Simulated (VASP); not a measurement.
# Ca3As (P6_3mc) in VASP: single point with PBE

Aim: the single point of Ca3As with PBE.

Program: VASP 6.6.1. These are calculated values, not measurements. Logs are shortened: lines on timing, memory, paths and dates and some standing lists are left out, and cuts for length are marked.

## 1. The cell of the first run

The typed cell holds 8 atoms: a = 6.478 Å, b = 6.478 Å, c = 6.478 Å, α = 90.00°, β = 90.00°, γ = 120.00°.

The cell was generated, and may not be a known phase.

## 2. Single point, PBE

File INCAR:

```
PREC = Accurate
ENCUT = 500
EDIFF = 1E-6
ISMEAR = 0
SIGMA = 0.2
LREAL = False
LASPH = True
NELM = 120
ALGO = Normal
ISIF = 2
LWAVE = False
LCHARG = False
GGA = PE
NBANDS = 45
GGA_COMPAT = False
```

File KPOINTS:

```
Automatic mesh
0
Gamma
  3 3 3
```

File POSCAR:

```
Ca3As
1.0
    6.4784974296      0.0000000000      0.0000000000
   -3.2392487148      5.6105433524      0.0000000000
    0.0000000000      0.0000000000      6.4783462866
Ca As
6 2
Direct
    0.4997952341      0.5002047659      0.6535497452
    0.4997952341     -0.0004095317      0.6535497452
    1.0004095317      0.5002047659      0.6535497452
    0.5002047659      0.4997952341      0.1535497452
    0.5002047659      1.0004095317      0.1535497452
   -0.0004095317      0.4997952341      0.1535497452
    0.0000000000      0.0000000000      0.3790818743
    0.0000000000      0.0000000000      0.8790818743
```

Potentials or basis: VASP PAW PBE potentials, release 64 (Ca_sv, As).

Run with:

```console
cat potpaw_PBE.64/Ca_sv/POTCAR potpaw_PBE.64/As/POTCAR > POTCAR
mpirun -np 1 vasp_std > vasp.out
```

OUTCAR:

```text
PREC = Accurate
   ENCUT = 500
   EDIFF = 1E-6
   ISMEAR = 0
   LREAL = False
   LASPH = True
   NELM = 120
   ISIF = 2
   GGA = PE

 ion  position               nearest neighbor table
   1  0.500  0.500  0.654-
   2  0.500  1.000  0.654-
   3  0.000  0.500  0.654-
   4  0.500  0.500  0.154-
   5  0.500  0.000  0.154-
   6  1.000  0.500  0.154-
   7  0.000  0.000  0.379-
   8  0.000  0.000  0.879-

  LATTYP: Found a hexagonal cell.
 ALAT       =     6.4784974296
 C/A-ratio  =     0.9999766701

  Lattice vectors:

 A1 = (   6.4784974296,   0.0000000000,   0.0000000000)
 A2 = (  -3.2392487148,   5.6105433524,   0.0000000000)
 A3 = (   0.0000000000,   0.0000000000,   6.4783462866)

Analysis of symmetry for initial positions (statically):
=====================================================================
 Subroutine PRICEL returns:
 Original cell was already a primitive cell.

 Routine SETGRP: Setting up the symmetry group for a
 hexagonal supercell.

 Subroutine GETGRP returns: Found 12 space group operations
 (whereof  6 operations were pure point group operations)
 out of a pool of 24 trial point group operations.

The static configuration has the point symmetry C_3v.
 The point group associated with its full space group is C_6v.

Analysis of symmetry for dynamics (positions and initial velocities):
=====================================================================
 Subroutine PRICEL returns:
 Original cell was already a primitive cell.

 Routine SETGRP: Setting up the symmetry group for a
 hexagonal supercell.

 Subroutine GETGRP returns: Found 12 space group operations
 (whereof  6 operations were pure point group operations)
 out of a pool of 24 trial point group operations.

The dynamic configuration has the point symmetry C_3v.
 The point group associated with its full space group is C_6v.

 Subroutine INISYM returns: Found 12 space group operations
 (whereof  6 operations are pure point group operations),
 and found     1 'primitive' translations

----------------------------------------------------------------------------------------

                                     Primitive cell

  volume of cell :     235.4742

  direct lattice vectors                    reciprocal lattice vectors
     6.478497430  0.000000000  0.000000000     0.154356780  0.089117928  0.000000000
    -3.239248715  5.610543352  0.000000000     0.000000000  0.178235857  0.000000000
     0.000000000  0.000000000  6.478346287     0.000000000  0.000000000  0.154360381

  length of vectors
     6.478497430  6.478497430  6.478346287     0.178235857  0.178235857  0.154360381

  position of ions in fractional coordinates (direct lattice)
     0.499795234  0.500204766  0.653549745
     0.499795234  0.999590468  0.653549745
     0.000409532  0.500204766  0.653549745
     0.500204766  0.499795234  0.153549745
     0.500204766  0.000409532  0.153549745
     0.999590468  0.499795234  0.153549745
     0.000000000  0.000000000  0.379081874
     0.000000000  0.000000000  0.879081874

  ion indices of the primitive-cell ions
   primitive index   ion index
                 1           1
                 2           2
                 3           3
                 4           4
                 5           5
                 6           6
                 7           7
                 8           8

----------------------------------------------------------------------------------------

 KPOINTS: Automatic mesh

Automatic generation of k-mesh.
 Grid dimensions read from file:
 generate k-points for:    3    3    3

 Generating k-lattice:

  Cartesian coordinates                     Fractional coordinates (reciprocal lattice)
     0.051452260  0.029705976  0.000000000     0.333333333  0.000000000  0.000000000
     0.000000000  0.059411952  0.000000000     0.000000000  0.333333333  0.000000000
     0.000000000  0.000000000  0.051453460     0.000000000  0.000000000  0.333333333

  Length of vectors
     0.059411952  0.059411952  0.051453460

  Shift w.r.t. Gamma in fractional coordinates (k-lattice)
     0.000000000  0.000000000  0.000000000

 Subroutine IBZKPT returns following result:
 ===========================================

 Found      6 irreducible k-points:

 Following reciprocal coordinates:
            Coordinates               Weight
  0.000000  0.000000  0.000000      1.000000
  0.333333  0.000000  0.000000      6.000000
  0.333333  0.333333  0.000000      2.000000
  0.000000  0.000000  0.333333      2.000000
  0.333333  0.000000  0.333333     12.000000
  0.333333  0.333333  0.333333      4.000000
   k-points           NKPTS =      6   k-points in BZ     NKDIM =      6   number of bands    NBANDS=     45
   number of dos      NEDOS =    301   number of ions     NIONS =      8
   total plane-waves  NPLWV = 110592
   dimension x,y,z NGX =    48 NGY =   48 NGZ =   48
   dimension x,y,z NGXF=    96 NGYF=   96 NGZF=   96
   ions per type =               6   2
   NGX,Y,Z   is equivalent  to a cutoff of  12.32, 12.32, 12.32 a.u.
   NGXF,Y,Z  is equivalent  to a cutoff of  24.63, 24.63, 24.64 a.u.
 SYSTEM =  unknown system
   PREC   = accura    normal or accurate (medium, high low for compatibility)
   ISTART =      0    job   : 0-new  1-cont  2-samecut
   ICHARG =      2    charge: 1-file 2-atom 10-const
   ISPIN  =      1    spin polarized calculation?
   LNONCOLLINEAR =      F non collinear calculations
   LSORBIT =      F    spin-orbit coupling
   LASPH  =      T    aspherical Exc in radial PAW
   ENCUT  =  500.0 eV  36.75 Ry    6.06 a.u.  11.81 11.81 11.81*2*pi/ulx,y,z
   NELM   =    120;   NELMIN=  2; NELMDL= -5     # of ELM steps
   EDIFF  = 0.1E-05   stopping-criterion for ELM
   LREAL  =      F    real-space projection
   EDIFFG = 0.1E-04   stopping-criterion for IOM
   NSW    =      0    number of steps for IOM
   IBRION =     -1    ionic relax: 0-MD 1-quasi-New 2-CG
   NFREE  =      0    steps in history (QN), initial steepest desc. (CG)
   ISIF   =      2    stress and relaxation
   ISYM   =      2    0-nonsym 1-usesym 2-fastsym
   POTIM  = 0.5000    time-step for ionic-motion
   TEBEG  =    0.0;   TEEND  =   0.0 temperature during run
   PSTRESS=    0.0 pullay stress
   NELECT =      70.0000    total number of electrons
   NUPDOWN=      -1.0000    fix difference up-down
   EMIN   =  10.00;   EMAX   =-10.00  energy-range for DOS
   EFERMI =   0.00;   METHOD = LEGACY
   ISMEAR =     0;   SIGMA  =   0.20  broadening in eV -4-tet -1-fermi 0-gaus
   EFERMI_NEDOS =   21; number of points for ismear=-14 and -15
   IALGO  =     38    algorithm
   IMIX   =      4    mixing-type and parameters
     AMIX     =   0.40;   BMIX     =  1.00
     AMIX_MAG =   1.60;   BMIX_MAG =  1.00
  volume/ion in A,a.u.               =      29.43       198.63
  Fermi-wavevector in a.u.,A,eV,Ry     =   1.092596  2.064708 16.242181  1.193767
  Thomas-Fermi vector in A             =   2.228865
   LORBIT       =      0    0 simple, 1 ext, 2 COOP (PROOUT), +10 PAW based schemes
   GGA     = PE    functional components
   LHFCALC =     F    Hartree Fock is set to
   AEXX    =    0.0000 exact exchange contribution
   IVDW    =     0    specifies the selected vdW correction
   LEPSILON=     F    determine dielectric tensor
   LRPA    =     F    only Hartree local field effects (RPA)
 non-spin polarized calculation
 Gauss-broadening in eV      SIGMA  =   0.20
  energy-cutoff  :      500.00
  volume of cell :      235.47
 maximum number of plane-waves:      6017
 NGX is ok and might be reduce to    48
   NGX = 23   NGY = 23   NGZ = 23

 number of electron      70.0000002 magnetization

 Free energy of the ion-electron system (eV)
  ---------------------------------------------------
  ext. energy  EPLUGINS =         0.00000000
  ---------------------------------------------------
  free energy    TOTEN  =       -21.07199262 eV

  energy without entropy =      -20.92860025  energy(sigma->0) =      -21.00029643

 E-fermi :   3.4762     XC(G=0):  -8.8722

 val. band max:        3.4729565556   @ k =   0.3333   0.3333   0.0000
 cond. band min:       3.4925455317   @ k =   0.3333   0.0000   0.0000
 fundamental gap:      0.0195889761
 Fermi energy:         3.4761669496

 k-point     1 :       0.0000    0.0000    0.0000
  band No.  band energies     occupation
      1     -38.2099      2.00000
      2     -38.1610      2.00000
      3     -38.1374      2.00000
      4     -38.1374      2.00000
      5     -38.0912      2.00000
      6     -38.0912      2.00000
[... 37 lines left out ...]
     44       5.1664      0.00000
     45       6.0849      0.00000

 k-point     2 :       0.3333    0.0000    0.0000
  band No.  band energies     occupation
      1     -38.1947      2.00000
      2     -38.1529      2.00000
      3     -38.1463      2.00000
      4     -38.1374      2.00000
      5     -38.1061      2.00000
      6     -38.0912      2.00000
[... 37 lines left out ...]
     44       5.1805      0.00000
     45       5.3812      0.00000

 k-point     3 :       0.3333    0.3333    0.0000
  band No.  band energies     occupation
      1     -38.1738      2.00000
      2     -38.1738      2.00000
      3     -38.1375      2.00000
      4     -38.1263      2.00000
      5     -38.1263      2.00000
      6     -38.0913      2.00000
[... 37 lines left out ...]
     44       5.3888      0.00000
     45       5.6326      0.00000

 k-point     4 :       0.0000    0.0000    0.3333
  band No.  band energies     occupation
      1     -38.1977      2.00000
      2     -38.1733      2.00000
      3     -38.1259      2.00000
      4     -38.1259      2.00000
      5     -38.1028      2.00000
      6     -38.1028      2.00000
[... 37 lines left out ...]
     44       5.3679      0.00000
     45       6.1233      0.00000

 k-point     5 :       0.3333    0.0000    0.3333
  band No.  band energies     occupation
      1     -38.1827      2.00000
      2     -38.1585      2.00000
      3     -38.1412      2.00000
      4     -38.1259      2.00000
      5     -38.1178      2.00000
      6     -38.1029      2.00000
[... 37 lines left out ...]
     44       5.3504      0.00000
     45       5.3668      0.00000

 k-point     6 :       0.3333    0.3333    0.3333
  band No.  band energies     occupation
      1     -38.1620      2.00000
      2     -38.1620      2.00000
      3     -38.1382      2.00000
      4     -38.1382      2.00000
      5     -38.1260      2.00000
      6     -38.1029      2.00000
[... 37 lines left out ...]
     44       5.3185      0.00000
     45       5.5286      0.00000

------------------------ aborting loop because EDIFF is reached ----------------------------------------

  FORCE on cell =-STRESS in cart. coord.  units (eV):
  Direction    XX          YY          ZZ          XY          YZ          ZX
  --------------------------------------------------------------------------------------
  -------------------------------------------------------------------------------------
  Total        0.5665284      0.5665284      0.8248003      0.0000000     -0.0000000      0.0000000
  in kB        3.8546849      3.8546849      5.6119788      0.0000000     -0.0000000      0.0000000
  external PRESSURE =       4.4404495 kB  Pullay stress =       0.0000000 kB

 VOLUME and BASIS-vectors are now :
 -----------------------------------------------------------------------------
  energy-cutoff  :      500.00
  volume of cell :      235.47
      direct lattice vectors                 reciprocal lattice vectors
     6.478497430  0.000000000  0.000000000     0.154356780  0.089117928  0.000000000
    -3.239248715  5.610543352  0.000000000     0.000000000  0.178235857  0.000000000
     0.000000000  0.000000000  6.478346287     0.000000000  0.000000000  0.154360381

 POSITION                                       TOTAL-FORCE (eV/Angst)
 -----------------------------------------------------------------------------------
      1.61763      2.80642      4.23392         0.022989     -0.013273      0.002480
     -0.00000      5.60825      4.23392        -0.000000      0.026545      0.002480
     -1.61763      2.80642      4.23392        -0.022989     -0.013273      0.002480
      1.62161      2.80412      0.99475        -0.022989      0.013273      0.002480
      3.23925      0.00230      0.99475        -0.000000     -0.026545      0.002480
      4.85688      2.80412      0.99475         0.022989      0.013273      0.002480
      0.00000      0.00000      2.45582        -0.000000     -0.000000     -0.007439
      0.00000      0.00000      5.69500        -0.000000     -0.000000     -0.007439
 -----------------------------------------------------------------------------------
    total drift:                               -0.000000     -0.000000      0.001120

  FREE ENERGIE OF THE ION-ELECTRON SYSTEM (eV)
  ---------------------------------------------------
  free  energy   TOTEN  =       -21.0719926168 eV

  energy  without entropy=      -20.9286002518  energy(sigma->0) =      -21.00029643
```

Wall time 58 s (1 thread of Intel Xeon 8481C, shared host); peak memory 0.34 GiB.

What came out:

| Quantity | Value |
| --- | --- |
| Free energy | -21.0720 eV |
| Pressure | 0.4 GPa |
| Largest force | 0.027 eV/Å |
| Band gap on the k mesh | zero (bands 35 and 36 overlap by 0.33 eV) |

Forces on the atoms (eV/Å):
```
Ca   0.023 -0.013  0.002
Ca   0.000  0.027  0.002
Ca  -0.023 -0.013  0.002
Ca  -0.023  0.013  0.002
Ca   0.000 -0.027  0.002
Ca   0.023  0.013  0.002
As   0.000  0.000 -0.007
As   0.000  0.000 -0.007
```

Stress tensor (GPa, compression positive):
```
0.39 0.00 0.00
0.00 0.39 0.00
0.00 0.00 0.56
```

Levels at points of the mesh, in eV from the Fermi level:
```
           k point  band 33  band 34  band 35  band 36  band 37  band 38
(0.00, 0.00, 0.00)    -0.88    -0.43    -0.43    -0.31     0.62     0.65
```

Caveat: the k points lie up to 0.37 Å⁻¹ apart.
